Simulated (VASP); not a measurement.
# N (P6_3/mmc) in VASP: a series of runs, part 2 of 2

VASP 6.6.1.

## (3) Single point, PBE-based screened hybrid with 30 % exact exchange

Input file POSCAR:

```
N
1.0
    4.1672328106      0.0000000000      0.0000000000
   -2.0836164053      3.6089294775      0.0000000000
    0.0000000000      0.0000000000      7.0060035100
N
4
Direct
    0.6666666667      0.3333333333      0.6710699600
    0.6666666667      0.3333333333      0.8289300400
    0.3333333333      0.6666666667      0.1710699600
    0.3333333333      0.6666666667      0.3289300400
```

Input file INCAR.step1:

```
PREC     = Accurate       # precision mode
ENCUT    = 520            # plane-wave cutoff, eV
EDIFF    = 1E-5           # SCF threshold, eV
ISMEAR   = -1             # smearing method
SIGMA    = 0.05           # smearing width, eV
LREAL    = False          # projectors in reciprocal space
LASPH    = True           # aspherical terms in the spheres
NELM     = 80             # most SCF steps
ALGO     = Normal         # electronic algorithm
ISIF     = 2              # what is computed and relaxed
LWAVE    = True           # write WAVECAR
LCHARG   = False          # write CHGCAR
GGA      = PE             # functional
NBANDS   = 18             # bands
```

Input file INCAR.step2:

```
PREC     = Accurate       # precision mode
ENCUT    = 520            # plane-wave cutoff, eV
EDIFF    = 1E-6           # SCF threshold, eV
ISMEAR   = -1             # smearing method
SIGMA    = 0.05           # smearing width, eV
LREAL    = False          # projectors in reciprocal space
LASPH    = True           # aspherical terms in the spheres
NELM     = 80             # most SCF steps
ALGO     = Normal         # electronic algorithm
ISIF     = 2              # what is computed and relaxed
LWAVE    = False          # write WAVECAR
LCHARG   = False          # write CHGCAR
GGA      = PE             # functional
LHFCALC  = True           # exact exchange
AEXX     = 0.3            # exact-exchange fraction
HFSCREEN = 0.2            # screening, 1/A
PRECFOCK = Normal       
ISTART   = 1            
NBANDS   = 18             # bands
```

Input file KPOINTS:

```
regular mesh
0
Gamma
  4 4 2
```

Potentials or basis: VASP PAW PBE potentials, release 64 (N).

Run with:

```
> cat potpaw_PBE.64/N/POTCAR > POTCAR
> cp INCAR.step1 INCAR
> mpirun -np 1 vasp_std > vasp.out
> cp INCAR.step2 INCAR
> mpirun -np 1 vasp_std > vasp.out
```

OUTCAR:

```text
PREC = Accurate
   ENCUT = 520
   EDIFF = 1E-6
   ISMEAR = -1
   LREAL = False
   LASPH = True
   NELM = 80
   ISIF = 2
   GGA = PE
   LHFCALC = True
   AEXX = 0.3
   HFSCREEN = 0.2
   PRECFOCK = Normal
   ISTART = 1

 ion  position               nearest neighbor table
   1  0.667  0.333  0.671-   2 1.11
   2  0.667  0.333  0.829-   1 1.11
   3  0.333  0.667  0.171-   4 1.11
   4  0.333  0.667  0.329-   3 1.11

  LATTYP: Found a hexagonal cell.
 ALAT       =     4.1672328106
 C/A-ratio  =     1.6812124084

  Lattice vectors:

 A1 = (   4.1672328106,   0.0000000000,   0.0000000000)
 A2 = (  -2.0836164053,   3.6089294775,   0.0000000000)
 A3 = (   0.0000000000,   0.0000000000,   7.0060035100)

Analysis of symmetry for initial positions (statically):
=====================================================================
 Subroutine PRICEL returns:
 Original cell was already a primitive cell.

 Routine SETGRP: Setting up the symmetry group for a
 hexagonal supercell.

 Subroutine GETGRP returns: Found 24 space group operations
 (whereof 12 operations were pure point group operations)
 out of a pool of 24 trial point group operations.

The static configuration has the point symmetry D_3d.
 The point group associated with its full space group is D_6h.

Analysis of symmetry for dynamics (positions and initial velocities):
=====================================================================
 Subroutine PRICEL returns:
 Original cell was already a primitive cell.

 Routine SETGRP: Setting up the symmetry group for a
 hexagonal supercell.

 Subroutine GETGRP returns: Found 24 space group operations
 (whereof 12 operations were pure point group operations)
 out of a pool of 24 trial point group operations.

The dynamic configuration has the point symmetry D_3d.
 The point group associated with its full space group is D_6h.

 Subroutine INISYM returns: Found 24 space group operations
 (whereof 12 operations are pure point group operations),
 and found     1 'primitive' translations

----------------------------------------------------------------------------------------

                                     Primitive cell

  volume of cell :     105.3650

  direct lattice vectors                    reciprocal lattice vectors
     4.167232811  0.000000000  0.000000000     0.239967395  0.138545240  0.000000000
    -2.083616405  3.608929477  0.000000000     0.000000000  0.277090480  0.000000000
     0.000000000  0.000000000  7.006003510     0.000000000  0.000000000  0.142734727

  length of vectors
     4.167232811  4.167232811  7.006003510     0.277090480  0.277090480  0.142734727

  position of ions in fractional coordinates (direct lattice)
     0.666666667  0.333333333  0.671069960
     0.666666667  0.333333333  0.828930040
     0.333333333  0.666666667  0.171069960
     0.333333333  0.666666667  0.328930040

  ion indices of the primitive-cell ions
   primitive index   ion index
                 1           1
                 2           2
                 3           3
[... 32 lines left out ...]
  0.500000  0.000000  0.000000      3.000000
  0.250000  0.250000  0.000000      6.000000
  0.000000  0.000000  0.500000      1.000000
  0.250000  0.000000  0.500000      6.000000
  0.500000  0.000000  0.500000      3.000000
  0.250000  0.250000  0.500000      6.000000
   k-points           NKPTS =      8   k-points in BZ     NKDIM =     32   number of bands    NBANDS=     18
   number of dos      NEDOS =    301   number of ions     NIONS =      4
   total plane-waves  NPLWV =  55296
   dimension x,y,z NGX =    32 NGY =   32 NGZ =   54
   dimension x,y,z NGXF=    64 NGYF=   64 NGZF=  108
   ions per type =               4
   NGX,Y,Z   is equivalent  to a cutoff of  12.77, 12.77, 12.81 a.u.
   NGXF,Y,Z  is equivalent  to a cutoff of  25.53, 25.53, 25.63 a.u.
 SYSTEM =  unknown system
   PREC   = accura    normal or accurate (medium, high low for compatibility)
   ISTART =      1    job   : 0-new  1-cont  2-samecut
   ICHARG =      0    charge: 1-file 2-atom 10-const
   ISPIN  =      1    spin polarized calculation?
   LNONCOLLINEAR =      F non collinear calculations
   LSORBIT =      F    spin-orbit coupling
   LASPH  =      T    aspherical Exc in radial PAW
   ENCUT  =  520.0 eV  38.22 Ry    6.18 a.u.   7.75  7.75 13.03*2*pi/ulx,y,z
   NELM   =     80;   NELMIN=  2; NELMDL=  0     # of ELM steps
   EDIFF  = 0.1E-05   stopping-criterion for ELM
   LREAL  =      F    real-space projection
   EDIFFG = 0.1E-04   stopping-criterion for IOM
   NSW    =      0    number of steps for IOM
   IBRION =     -1    ionic relax: 0-MD 1-quasi-New 2-CG
   NFREE  =      0    steps in history (QN), initial steepest desc. (CG)
   ISIF   =      2    stress and relaxation
   ISYM   =      3    0-nonsym 1-usesym 2-fastsym
   POTIM  = 0.5000    time-step for ionic-motion
   TEBEG  =    0.0;   TEEND  =   0.0 temperature during run
   PSTRESS=    0.0 pullay stress
   NELECT =      20.0000    total number of electrons
   NUPDOWN=      -1.0000    fix difference up-down
   EMIN   =  10.00;   EMAX   =-10.00  energy-range for DOS
   EFERMI =   0.00;   METHOD = LEGACY
   ISMEAR =    -1;   SIGMA  =   0.05  broadening in eV -4-tet -1-fermi 0-gaus
   EFERMI_NEDOS =   21; number of points for ismear=-14 and -15
   IALGO  =     38    algorithm
   IMIX   =      1    mixing-type and parameters
     AMIX     =   0.40;   BMIX     =  1.00
     AMIX_MAG =   1.60;   BMIX_MAG =  1.00
  volume/ion in A,a.u.               =      26.34       177.76
  Fermi-wavevector in a.u.,A,eV,Ry     =   0.940848  1.777944 12.043801  0.885194
  Thomas-Fermi vector in A             =   2.068300
   LORBIT       =      0    0 simple, 1 ext, 2 COOP (PROOUT), +10 PAW based schemes
   GGA     = PE    functional components
   LHFCALC =     T    Hartree Fock is set to
   PRECFOCK=normal    Normal, Fast or Accurate (Low or Medium for compatibility)
   ENCUT4O =  -1.0   cutoff for four orbital integrals eV
   NKREDX  =     1    reduce k-point grid by
   NKREDY  =     1    reduce k-point grid by
   NKREDZ  =     1    reduce k-point grid by
   AEXX    =    0.3000 exact exchange contribution
   HFSCREEN=    0.2000 screening length (either q_TF or 0.3 A-1)
   HFSCREENC=   0.2000 screening length for correlation (either q_TF or 0.3 A-1)
   ENCUTFOCK=  -1.0 apply spherical cutoff to Coloumb kernel
   IVDW    =     0    specifies the selected vdW correction
   LEPSILON=     F    determine dielectric tensor
   LRPA    =     F    only Hartree local field effects (RPA)
 non-spin polarized calculation
  energy-cutoff  :      520.00
  volume of cell :      105.37
 maximum number of plane-waves:      2882
 NGX is ok and might be reduce to    32

 number of electron      20.0000001 magnetization

 Free energy of the ion-electron system (eV)
  ---------------------------------------------------
  ext. energy  EPLUGINS =         0.00000000
  ---------------------------------------------------
  free energy    TOTEN  =       -42.54940029 eV

  energy without entropy =      -42.54940029  energy(sigma->0) =      -42.54940029

 E-fermi :  -7.5158     XC(G=0):  -4.7521

 val. band max:       -8.5835717165   @ k =   0.0000   0.0000   0.0000
 cond. band min:       1.3191407043   @ k =   0.2500   0.2500   0.0000
 fundamental gap:      9.9027124209
 Fermi energy:        -7.5158336163

 k-point     1 :       0.0000    0.0000    0.0000
  band No.  band energies     occupation
      1     -28.7076      2.00000
      2     -28.6802      2.00000
      3     -13.0719      2.00000
      4     -12.3069      2.00000
      5      -9.9071      2.00000
      6      -9.9071      2.00000
[... 145 lines left out ...]
      5     -10.0806      2.00000
      6     -10.0806      2.00000
[... 10 lines left out ...]
     17       7.0404      0.00000
     18       7.0404      0.00000

------------------------ aborting loop because EDIFF is reached ----------------------------------------

  FORCE on cell =-STRESS in cart. coord.  units (eV):
  Direction    XX          YY          ZZ          XY          YZ          ZX
  --------------------------------------------------------------------------------------
  -------------------------------------------------------------------------------------
  Total       -0.0019559     -0.0019559     -1.9519883      0.0000000     -0.0000000      0.0000000
  in kB       -0.0297415     -0.0297415    -29.6818719      0.0000000     -0.0000000      0.0000000
  external PRESSURE =      -9.9137850 kB  Pullay stress =       0.0000000 kB

 VOLUME and BASIS-vectors are now :
 -----------------------------------------------------------------------------
  energy-cutoff  :      520.00
  volume of cell :      105.37
      direct lattice vectors                 reciprocal lattice vectors
     4.167232811  0.000000000  0.000000000     0.239967395  0.138545240  0.000000000
    -2.083616405  3.608929477  0.000000000     0.000000000  0.277090480  0.000000000
     0.000000000  0.000000000  7.006003510     0.000000000  0.000000000  0.142734727

 POSITION                                       TOTAL-FORCE (eV/Angst)
 -----------------------------------------------------------------------------------
      2.08362      1.20298      4.70152         0.000000     -0.000000      0.897715
      2.08362      1.20298      5.80749         0.000000     -0.000000     -0.897715
     -0.00000      2.40595      1.19852        -0.000000      0.000000      0.897715
     -0.00000      2.40595      2.30449        -0.000000      0.000000     -0.897715
 -----------------------------------------------------------------------------------
    total drift:                                0.000000     -0.000000     -0.000000

  FREE ENERGIE OF THE ION-ELECTRON SYSTEM (eV)
  ---------------------------------------------------
  free  energy   TOTEN  =       -42.5494002920 eV

  energy  without entropy=      -42.5494002919  energy(sigma->0) =      -42.54940029
```

It took 3 min on 1 thread of Intel Xeon Platinum 8559C (Emerald Rapids), shared host; peak memory 0.32 GiB.

Results:

```yaml
Free_energy: -42.5494 eV
Pressure: -1.0 GPa
Largest_force: 0.898 eV/Å
Band_gap_on_the_k_mesh: 9.90 eV (least direct gap 10.12 eV)
```

Forces in eV/Å, atoms in the order of the input:
```
N    0.000  0.000  0.898
N    0.000  0.000 -0.898
N    0.000  0.000  0.898
N    0.000  0.000 -0.898
```

Caveat: the k points lie up to 0.45 Å⁻¹ apart; the standard files for N, O and F lose accuracy on very short bonds; this functional lacks dispersion, which holds the molecules together, so the pressure and a relaxed volume are unreliable; the PAW data sets were made with another functional, which shifts forces and pressure a little. A k mesh can miss the band edges.

## (4) Single point, PBE-based screened hybrid with 40 % exact exchange

POSCAR is that of step 3.

Input file INCAR.step1:

```
ALGO     = Normal         # electronic algorithm
EDIFF    = 1E-5           # SCF threshold, eV
ENCUT    = 520            # plane-wave cutoff, eV
GGA      = PE             # functional
ISIF     = 2              # what is computed and relaxed
ISMEAR   = -1             # smearing method
LASPH    = True           # aspherical terms in the spheres
LREAL    = False          # projectors in reciprocal space
LWAVE    = True           # write WAVECAR
NBANDS   = 18             # bands
NELM     = 100            # most SCF steps
PREC     = Accurate       # precision mode
SIGMA    = 0.05           # smearing width, eV
```

Input file INCAR.step2:

```
AEXX     = 0.4            # exact-exchange fraction
ALGO     = Normal         # electronic algorithm
EDIFF    = 1E-6           # SCF threshold, eV
ENCUT    = 520            # plane-wave cutoff, eV
GGA      = PE             # functional
HFSCREEN = 0.2            # screening, 1/A
ISIF     = 2              # what is computed and relaxed
ISMEAR   = -1             # smearing method
ISTART   = 1            
LASPH    = True           # aspherical terms in the spheres
LCHARG   = True           # write CHGCAR
LELF     = True           # ELF
LHFCALC  = True           # exact exchange
LREAL    = False          # projectors in reciprocal space
LVHAR    = True         
LWAVE    = False          # write WAVECAR
NBANDS   = 18             # bands
NELM     = 100            # most SCF steps
PREC     = Accurate       # precision mode
PRECFOCK = Normal       
SIGMA    = 0.05           # smearing width, eV
```

Input file KPOINTS:

```
k-points
0
Gamma
  4 4 2
```

Run with:

```
> cat potpaw_PBE.64/N/POTCAR > POTCAR
> cp INCAR.step1 INCAR
> mpirun -np 1 vasp_std > vasp.out
> cp INCAR.step2 INCAR
> mpirun -np 1 vasp_std > vasp.out
```

Wall time 2.5 min (1 thread of Intel Xeon Platinum 8559C (Emerald Rapids), shared host); peak memory 0.32 GiB.

Results (log left out):

```yaml
Free_energy: -45.6619 eV
Pressure: -1.7 GPa
Largest_force: 1.541 eV/Å
Band_gap_on_the_k_mesh: 10.83 eV (least direct gap 11.04 eV)
```

Forces on the atoms (eV/Å):
```
N    0.000  0.000  1.541
N    0.000  0.000 -1.541
N    0.000  0.000  1.541
N    0.000  0.000 -1.541
```

Stress tensor (GPa, compression positive):
```
-0.04  0.00  0.00
 0.00 -0.04  0.00
 0.00  0.00 -5.16
```

Levels at points of the mesh, in eV from the valence-band top:
| k point | band 8 | band 9 | band 10 | band 11 | band 12 | band 13 |
| --- | --- | --- | --- | --- | --- | --- |
| (0.00, 0.00, 0.00) | -1.06 | -1.06 | 0.00 | 11.75 | 11.75 | 12.36 |
| (0.50, 0.00, 0.00) | -1.09 | -0.55 | -0.21 | 10.83 | 11.36 | 11.79 |
| (0.00, 0.00, 0.50) | -1.11 | -0.51 | -0.51 | 12.03 | 12.03 | 12.03 |
| (0.50, 0.00, 0.50) | -1.18 | -0.45 | -0.45 | 11.29 | 11.29 | 11.89 |

Caveat: the k points lie up to 0.45 Å⁻¹ apart; the standard files for N, O and F lose accuracy on very short bonds; this functional lacks dispersion, which holds the molecules together, so the pressure and a relaxed volume are unreliable; the PAW data sets were made with another functional, which shifts forces and pressure a little. A k mesh can miss the band edges.

## (5) Summary

```tsv
level	share of exact exchange	gap on the mesh (eV)	pressure (GPa)	largest force (eV/Å)
PBE-based screened hybrid with 25 % exact exchange	0.25	9.44	-0.6	0.57
PBE-based screened hybrid with 30 % exact exchange	0.3	9.90	-1.0	0.90
PBE-based screened hybrid with 40 % exact exchange	0.4	10.83	-1.7	1.54
```

Alike in all rows: task single point; potentials or basis VASP PAW PBE potentials, release 64 (N); no spin polarisation; cell as given; k mesh 4 × 4 × 2; cutoff (eV) 520; smearing fermi-dirac 0.05 eV.

Caveats: all runs use coarse meshes; the standard files for N, O and F lose accuracy on very short bonds; this functional lacks dispersion, which holds the molecules together, so the pressure and a relaxed volume are unreliable; the PAW data sets were made with another functional, which shifts forces and pressure a little.

Absolute energies hang on the potentials; compare differences alone.
